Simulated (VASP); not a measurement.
# Mn (I-43m) in VASP: settings compared

The runs below take Mn through single point, with PBE, r2SCAN.

All numbers are computed with VASP 6.6.1; they aren't measurements. Logs are shortened: lines on timing, memory, paths and dates and some standing lists are left out, and cuts for length are marked.

## (1) The cell of the first run

Symmetry: I-43m, No. 217, cubic system. The conventional cell has a = 8.639 Å, b = 8.639 Å, c = 8.639 Å, α = 90.00°, β = 90.00°, γ = 90.00°. Mn (site symmetry -43m) has 16 Mn at 2.68 to 2.76 Å within 3.5 Å. Within 3.3 Å of Mn (site symmetry 3m) lie 16 Mn at 2.49 to 2.81 Å. Mn (site symmetry m) has 12 Mn at 2.16 to 2.79 Å within 2.9 Å. Mn (site symmetry m) has 13 Mn at 2.26 to 2.81 Å within 3.0 Å.

## (2) Single point, PBE, collinear spin, ferromagnetic start

Input file INCAR:

```
PREC = Accurate
ENCUT = 520
EDIFF = 1E-6
ISMEAR = 0
SIGMA = 0.05
LREAL = Auto
LASPH = True
NELM = 150
ALGO = Normal
ISIF = 2
LWAVE = False
LCHARG = False
ISPIN = 2
MAGMOM = 3.5 3.5 3.5 3.5 3.5 3.5 3.5 3.5 3.5 3.5 3.5 3.5 3.5 3.5 3.5 3.5 3.5 3.5 3.5 3.5 3.5 3.5 3.5 3.5 3.5 3.5 3.5 3.5 3.5
LORBIT = 11
LMAXMIX = 4
GGA = PE
NBANDS = 212
LUSENCCL = False
```

Input file KPOINTS:

```
Automatic mesh
0
Gamma
  4 4 4
```

Input file POSCAR:

```
Mn
1.0
   -4.3194049185      4.3194049185      4.3194049185
    4.3194049185     -4.3194049185      4.3194049185
    4.3194049185      4.3194049185     -4.3194049185
Mn
29
Direct
    0.0000000000      0.0000000000      0.0000000000
    0.3689327371      0.3689327371      0.3689327371
    0.0000000000      0.0000000000      0.6310672629
    0.0000000000      0.6310672629      0.0000000000
    0.6310672629      0.0000000000      0.0000000000
    0.1770247113      0.8047122496      0.8047122496
    0.0000000000      0.3723124617      0.1952877504
    0.0000000000      0.1952877504      0.3723124617
    0.8229752887      0.6276875383      0.6276875383
    0.8047122496      0.1770247113      0.8047122496
    0.3723124617      0.0000000000      0.1952877504
    0.6276875383      0.8229752887      0.6276875383
    0.1952877504      0.0000000000      0.3723124617
    0.8047122496      0.8047122496      0.1770247113
    0.6276875383      0.6276875383      0.8229752887
    0.3723124617      0.1952877504      0.0000000000
    0.1952877504      0.3723124617      0.0000000000
    0.7113867025      0.3228299126      0.3228299126
    0.0000000000      0.3885567899      0.6771700874
    0.0000000000      0.6771700874      0.3885567899
    0.2886132975      0.6114432101      0.6114432101
    0.3228299126      0.7113867025      0.3228299126
    0.3885567899      0.0000000000      0.6771700874
    0.6114432101      0.2886132975      0.6114432101
    0.6771700874      0.0000000000      0.3885567899
    0.3228299126      0.3228299126      0.7113867025
    0.6114432101      0.6114432101      0.2886132975
    0.3885567899      0.6771700874      0.0000000000
    0.6771700874      0.3885567899      0.0000000000
```

Potentials or basis: VASP PAW PBE potentials, release 64 (Mn_pv).

Launch:

```
$ cat potpaw_PBE.64/Mn_pv/POTCAR > POTCAR
$ mpirun -np 1 vasp_std > vasp.out
```

OUTCAR:

```text
PREC = Accurate
   ENCUT = 520
   EDIFF = 1E-6
   ISMEAR = 0
   LREAL = Auto
   LASPH = True
   NELM = 150
   ISIF = 2
   ISPIN = 2
   LORBIT = 11
   GGA = PE

 ion  position               nearest neighbor table
   1  0.000  0.000  0.000-   7 2.68   8 2.68   9 2.68  11 2.68  12 2.68  13 2.68  16 2.68  17 2.68
                            14 2.68  15 2.68  10 2.68   6 2.68   2 2.76   3 2.76   4 2.76   5 2.76
   2  0.369  0.369  0.369-  21 2.49  24 2.49  27 2.49  13 2.64  16 2.64  17 2.64   7 2.64   8 2.64
                            11 2.64   1 2.76  15 2.79  12 2.79   9 2.79  18 2.81  26 2.81  22 2.81
   3  0.000  0.000  0.631-  20 2.49  25 2.49  26 2.49  12 2.64   9 2.64  17 2.64  10 2.64   6 2.64
                            16 2.64   1 2.76  14 2.79   8 2.79  13 2.79  19 2.81  23 2.81  27 2.81
   4  0.000  0.631  0.000-  19 2.49  22 2.49  29 2.49  15 2.64   9 2.64   6 2.64  11 2.64  13 2.64
                            14 2.64   1 2.76  10 2.79  17 2.79   7 2.79  24 2.81  28 2.81  20 2.81
   5  0.631  0.000  0.000-  18 2.49  23 2.49  28 2.49  15 2.64  12 2.64   8 2.64  10 2.64   7 2.64
                            14 2.64   1 2.76   6 2.79  16 2.79  11 2.79  25 2.81  21 2.81  29 2.81
   6  0.177  0.805  0.805-   9 2.16  21 2.26  16 2.39  11 2.39  23 2.44  28 2.44  20 2.60  19 2.60
                             3 2.64   4 2.64   1 2.68   5 2.79
   7  0.000  0.372  0.195-   8 2.16  20 2.26  17 2.39  10 2.39  22 2.44  29 2.44  18 2.60  21 2.60
                             2 2.64   5 2.64   1 2.68   4 2.79
   8  0.000  0.195  0.372-   7 2.16  19 2.26  14 2.39  13 2.39  25 2.44  26 2.44  18 2.60  21 2.60
                             2 2.64   5 2.64   1 2.68   3 2.79
   9  0.823  0.628  0.628-   6 2.16  18 2.26  15 2.39  12 2.39  24 2.44  27 2.44  19 2.60  20 2.60
[... 27 lines left out ...]
  23  0.389  0.000  0.677-  13 2.26   6 2.44  16 2.44   5 2.49  22 2.56  24 2.56  20 2.57  21 2.57
                            29 2.57  26 2.57  12 2.60  10 2.60   3 2.81
  24  0.611  0.289  0.611-  10 2.26   9 2.44  15 2.44   2 2.49  23 2.56  25 2.56  18 2.57  19 2.57
                            26 2.57  29 2.57  13 2.60  11 2.60   4 2.81
  25  0.677  0.000  0.389-  11 2.26  14 2.44   8 2.44   3 2.49  22 2.56  24 2.56  18 2.57  19 2.57
                            27 2.57  28 2.57  12 2.60  10 2.60   5 2.81
  26  0.323  0.323  0.711-  15 2.26  13 2.44   8 2.44   3 2.49  28 2.56  29 2.56  21 2.57  24 2.57
                            23 2.57  19 2.57  16 2.60  17 2.60   2 2.81
  27  0.611  0.611  0.289-  14 2.26  12 2.44   9 2.44   2 2.49  28 2.56  29 2.56  22 2.57  25 2.57
                            18 2.57  20 2.57  16 2.60  17 2.60   3 2.81
  28  0.389  0.677  0.000-  17 2.26  11 2.44   6 2.44   5 2.49  26 2.56  27 2.56  22 2.57  25 2.57
                            19 2.57  21 2.57  15 2.60  14 2.60   4 2.81
  29  0.677  0.389  0.000-  16 2.26  10 2.44   7 2.44   4 2.49  26 2.56  27 2.56  23 2.57  24 2.57
                            18 2.57  20 2.57  15 2.60  14 2.60   5 2.81

  LATTYP: Found a body centered cubic cell.
 ALAT       =     8.6388098370

  Lattice vectors:

 A1 = (  -4.3194049185,   4.3194049185,   4.3194049185)
 A2 = (   4.3194049185,  -4.3194049185,   4.3194049185)
 A3 = (   4.3194049185,   4.3194049185,  -4.3194049185)

Analysis of symmetry for initial positions (statically):
=====================================================================
 Subroutine PRICEL returns:
 Original cell was already a primitive cell.

 Routine SETGRP: Setting up the symmetry group for a
 body centered cubic supercell.

 Subroutine GETGRP returns: Found 24 space group operations
 (whereof 24 operations were pure point group operations)
 out of a pool of 48 trial point group operations.

The static configuration has the point symmetry T_d .

Analysis of symmetry for dynamics (positions and initial velocities):
=====================================================================
 Subroutine PRICEL returns:
 Original cell was already a primitive cell.

 Routine SETGRP: Setting up the symmetry group for a
 body centered cubic supercell.

 Subroutine GETGRP returns: Found 24 space group operations
 (whereof 24 operations were pure point group operations)
 out of a pool of 48 trial point group operations.

The dynamic configuration has the point symmetry T_d .

Analysis of structural, dynamic, and magnetic symmetry:
=====================================================================
 Subroutine PRICEL returns:
 Original cell was already a primitive cell.

 Routine SETGRP: Setting up the symmetry group for a
 body centered cubic supercell.

 Subroutine GETGRP returns: Found 24 space group operations
 (whereof 24 operations were pure point group operations)
 out of a pool of 48 trial point group operations.

The overall configuration has the point symmetry T_d .

 Subroutine INISYM returns: Found 24 space group operations
 (whereof 24 operations are pure point group operations),
 and found     1 'primitive' translations
[... 132 lines left out ...]
   EDIFF  = 0.1E-05   stopping-criterion for ELM
   LREAL  =      T    real-space projection
   EDIFFG = 0.1E-04   stopping-criterion for IOM
   NSW    =      0    number of steps for IOM
   IBRION =     -1    ionic relax: 0-MD 1-quasi-New 2-CG
   NFREE  =      0    steps in history (QN), initial steepest desc. (CG)
   ISIF   =      2    stress and relaxation
   ISYM   =      2    0-nonsym 1-usesym 2-fastsym
   POTIM  = 0.5000    time-step for ionic-motion
   TEBEG  =    0.0;   TEEND  =   0.0 temperature during run
   PSTRESS=    0.0 pullay stress
   NELECT =     377.0000    total number of electrons
   NUPDOWN=      -1.0000    fix difference up-down
   EMIN   =  10.00;   EMAX   =-10.00  energy-range for DOS
   EFERMI =   0.00;   METHOD = LEGACY
   ISMEAR =     0;   SIGMA  =   0.05  broadening in eV -4-tet -1-fermi 0-gaus
   EFERMI_NEDOS =   21; number of points for ismear=-14 and -15
   IALGO  =     38    algorithm
   IMIX   =      4    mixing-type and parameters
     AMIX     =   0.40;   BMIX     =  1.00
     AMIX_MAG =   1.60;   BMIX_MAG =  1.00
  volume/ion in A,a.u.               =      11.12        75.01
  Fermi-wavevector in a.u.,A,eV,Ry     =   1.724824  3.259444 40.477559  2.975017
  Thomas-Fermi vector in A             =   2.800440
   LORBIT       =     11    0 simple, 1 ext, 2 COOP (PROOUT), +10 PAW based schemes
   GGA     = PE    functional components
   LHFCALC =     F    Hartree Fock is set to
   AEXX    =    0.0000 exact exchange contribution
   IVDW    =     0    specifies the selected vdW correction
   LEPSILON=     F    determine dielectric tensor
   LRPA    =     F    only Hartree local field effects (RPA)
 spin polarized calculation
 Gauss-broadening in eV      SIGMA  =   0.05
  energy-cutoff  :      520.00
  volume of cell :      322.35
 maximum number of plane-waves:      8686
   NGX = 27   NGY = 27   NGZ = 27

 number of electron     377.0000000 magnetization     101.5000000

 number of electron     376.9999976 magnetization       0.0082293

 number of electron     376.9999976 magnetization      -0.0023725

 Free energy of the ion-electron system (eV)
  ---------------------------------------------------
  ext. energy  EPLUGINS =         0.00000000
  ---------------------------------------------------
  free energy    TOTEN  =      -260.42995652 eV

  energy without entropy =     -260.38716072  energy(sigma->0) =     -260.40855862

 E-fermi :  10.0367     XC(G=0): -13.8050

 val. band max:       10.0364604367   @ k =   0.5000   0.5000   0.2500
 cond. band min:      10.0547286426   @ k =   0.5000   0.5000   0.5000
 fundamental gap:      0.0182682059
 Fermi energy:        10.0367174336

 spin component 1

 k-point     1 :       0.0000    0.0000    0.0000
  band No.  band energies     occupation
      1     -38.4935      1.00000
      2     -38.4229      1.00000
      3     -38.4229      1.00000
      4     -38.3827      1.00000
      5     -38.3827      1.00000
      6     -38.3827      1.00000
[... 1613 lines left out ...]
    199      10.4598      0.00000
    200      10.4809      0.00000
 Fermi energy:        10.0367174336

 spin component 2

 k-point     1 :       0.0000    0.0000    0.0000
  band No.  band energies     occupation
      1     -38.4935      1.00000
      2     -38.4229      1.00000
      3     -38.4229      1.00000
      4     -38.3828      1.00000
      5     -38.3828      1.00000
      6     -38.3828      1.00000
[... 1613 lines left out ...]
    199      10.4594      0.00000
    200      10.4805      0.00000
 [bands above 200 left out]

------------------------ aborting loop because EDIFF is reached ----------------------------------------

  FORCE on cell =-STRESS in cart. coord.  units (eV):
  Direction    XX          YY          ZZ          XY          YZ          ZX
  --------------------------------------------------------------------------------------
  -------------------------------------------------------------------------------------
  Total      -13.7837961    -13.7837961    -13.7837961      0.0000000      0.0000000      0.0000000
  in kB      -68.5090075    -68.5090075    -68.5090075      0.0000000      0.0000000      0.0000000
  external PRESSURE =     -68.5090075 kB  Pullay stress =       0.0000000 kB

 VOLUME and BASIS-vectors are now :
 -----------------------------------------------------------------------------
  energy-cutoff  :      520.00
  volume of cell :      322.35
      direct lattice vectors                 reciprocal lattice vectors
    -4.319404919  4.319404919  4.319404919     0.000000000  0.115756686  0.115756686
     4.319404919 -4.319404919  4.319404919     0.115756686  0.000000000  0.115756686
     4.319404919  4.319404919 -4.319404919     0.115756686  0.115756686  0.000000000

 POSITION                                       TOTAL-FORCE (eV/Angst)
 -----------------------------------------------------------------------------------
      0.00000      0.00000      0.00000         0.000000      0.000000      0.000000
      1.59357      1.59357      1.59357        -0.256378     -0.256378     -0.256378
      2.72584      2.72584     -2.72584         0.256378      0.256378     -0.256378
      2.72584     -2.72584      2.72584         0.256378     -0.256378      0.256378
     -2.72584      2.72584      2.72584        -0.256378      0.256378      0.256378
      6.18711      0.76464      0.76464         0.490312     -0.005394     -0.005394
[... 21 lines left out ...]
      1.24664     -1.24664      4.60331         0.048444     -0.048444      0.356989
     -1.24664      1.24664      4.60331        -0.048444      0.048444      0.356989
 -----------------------------------------------------------------------------------
    total drift:                               -0.000003     -0.000003      0.000002

  FREE ENERGIE OF THE ION-ELECTRON SYSTEM (eV)
  ---------------------------------------------------
  free  energy   TOTEN  =      -260.4299565219 eV

  energy  without entropy=     -260.3871607236  energy(sigma->0) =     -260.40855862

 total charge

# of ion       s       p       d       tot
------------------------------------------
    1        0.350   6.310   5.002  11.661
    2        0.363   6.332   5.042  11.736
    3        0.363   6.332   5.042  11.736
    4        0.363   6.332   5.042  11.736
    5        0.363   6.332   5.042  11.736
    6        0.441   6.424   5.188  12.054
[... 21 lines left out ...]
   28        0.414   6.395   5.126  11.936
   29        0.414   6.395   5.126  11.936
--------------------------------------------------
tot         12.065 185.469 148.944 346.479

 magnetization (x)

# of ion       s       p       d       tot
------------------------------------------
    1       -0.000   0.000  -0.001  -0.001
    2       -0.000  -0.000  -0.001  -0.001
    3       -0.000  -0.000  -0.001  -0.001
    4       -0.000  -0.000  -0.001  -0.001
    5       -0.000  -0.000  -0.001  -0.001
    6        0.000   0.000  -0.000  -0.000
[... 21 lines left out ...]
   28        0.000   0.000   0.000   0.000
   29        0.000   0.000   0.000   0.000
--------------------------------------------------
tot          0.000   0.000  -0.002  -0.002
```

It took 26 min on 1 × NVIDIA H100 80GB with 1 thread of AMD EPYC 7R13 (Zen 3), shared host; peak memory 1.9 GiB.

What came out:

| Quantity | Value |
| --- | --- |
| Free energy | -260.4300 eV |
| Pressure | -6.9 GPa |
| Largest force | 0.490 eV/Å |
| Net moment | 0.00 μB per cell |
| Valence electrons inside the program's atomic spheres | Mn 11.66, 11.74, 12.05, 11.94 (each value once) |

Forces in eV/Å, atoms in the order of the input:
```
Mn   0.000  0.000  0.000
Mn  -0.256 -0.256 -0.256
Mn   0.256  0.256 -0.256
Mn   0.256 -0.256  0.256
Mn  -0.256  0.256  0.256
Mn   0.490 -0.005 -0.005
Mn  -0.490  0.005 -0.005
Mn  -0.490 -0.005  0.005
Mn   0.490  0.005  0.005
Mn  -0.005  0.490 -0.005
Mn   0.005 -0.490 -0.005
Mn   0.005  0.490  0.005
Mn  -0.005 -0.490  0.005
Mn  -0.005 -0.005  0.490
Mn   0.005  0.005  0.490
Mn   0.005 -0.005 -0.490
Mn  -0.005  0.005 -0.490
Mn  -0.357 -0.048 -0.048
Mn   0.357  0.048 -0.048
Mn   0.357 -0.048  0.048
Mn  -0.357  0.048  0.048
Mn  -0.048 -0.357 -0.048
Mn   0.048  0.357 -0.048
Mn   0.048 -0.357  0.048
Mn  -0.048  0.357  0.048
Mn  -0.048 -0.048 -0.357
Mn   0.048  0.048 -0.357
Mn   0.048 -0.048  0.357
Mn  -0.048  0.048  0.357
```

Caveat: the cell stands under tension; the moments typed at the start vanished in this run.

[end of part 1 of 2]
